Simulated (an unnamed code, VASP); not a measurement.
**LiBH3: VASP beside the unnamed code**

INCAR

```
PREC = Accurate
ENCUT = 600
EDIFF = 1E-6
ISMEAR = 0
SIGMA = 0.1
LREAL = False
LASPH = True
NELM = 60
ALGO = Normal
ISIF = 3
LWAVE = False
LCHARG = False
GGA = PE
IBRION = 2
NSW = 100
EDIFFG = -0.01
```

The input KPOINTS:

```
Automatic mesh
0
Gamma
  12 14 12
```

Contents of POSCAR:

```
LiBH3
1.0
    3.9045797098      0.0000000000      0.0000000000
    0.0000000000      2.7576275447      0.0000000000
   -1.9208144115      0.0000000000      3.4431712346
Li B H
1 1 3
Direct
    0.0270167663      0.0000000000      0.7812074457
    0.3934768218      0.5000000000      0.4726271006
    0.5092221838      0.0000000000      0.6186099368
    0.4065539260      0.5000000000      0.1678318855
    0.0516747221      0.5000000000      0.4036958314
```

Input for the unnamed code:

```yaml
crystal:
  lattice:
    - [3.9045797098, 0.0, 0.0]
    - [0.0, 2.7576275447, 0.0]
    - [-1.9208144115, 0.0, 3.4431712346]
  atoms:
    - { symbol: Li, position: [0.0270167663, 0.0, 0.7812074457] }
    - { symbol: B, position: [0.3934768218, 0.5, 0.4726271006] }
    - { symbol: H, position: [0.5092221838, 0.0, 0.6186099368] }
    - { symbol: H, position: [0.406553926, 0.5, 0.1678318855] }
    - { symbol: H, position: [0.0516747221, 0.5, 0.4036958314] }
basis:
  ecutwfc: 420
kpoints:
  mp_grid: { grid: [12, 14, 12] }
hamiltonian:
  xc: pbe
scf:
  occupations: { method: gaussian, width: 0.1 }
output:
  forces: true
  stress: true
  eigenvalues: true
  write_density: true
  write_potential: true
  elf: true
  volumetric_format: npy
relax:
  adjacent_minimum: "off"
  f_tol: 0.01
  max_steps: 80
  cell: { stress_tol: 0.05 }
```

Alike in both runs: task relaxation of cell and atoms; functional PBE; k mesh 12 × 14 × 12; occupations gaussian, width 0.1 eV; no spin polarisation.

|  | VASP | unnamed code |
| --- | --- | --- |
| version | VASP 6.6.1 | unnamed code |
| potentials or method | VASP PAW PBE potentials, release 64 (Li_sv, B, H) | scalar-relativistic, plane waves, PAW |
| plane-wave cutoff (eV) | 600 | 420 |
| valence electrons in the cell | 9 | 9 |

```csv
,VASP,unnamed code,unnamed code less VASP
"gap on the k mesh at the Fermi level, each at its own relaxed structure (eV)",none,none,-
relaxed volume (Å³/atom),7.47,7.52,+0.054
relaxed length of the cell vector where the two differ most in proportion (Å),3.957,3.970,+0.0133
```

A gap of «none» marks a metal or a gap that the smearing closes.

Noted on VASP's run: the cutoff is under 1.25 times that of the potentials, so the pressure is a little rough.

How long it took:

- unnamed code: 6.8 min of wall time on 1 thread of an AMD EPYC (Zen 3), started by `dft run input.yaml --threads 1 --pin off --max-ram 2560MiB --backend cpu --events-out ev --progress --plain --runs-dir out`.

Each time is that of a single run on a host shared with other jobs, which can slow it. The unnamed code's time covers its whole relaxation, of 9 steps. The unnamed code was a development build.
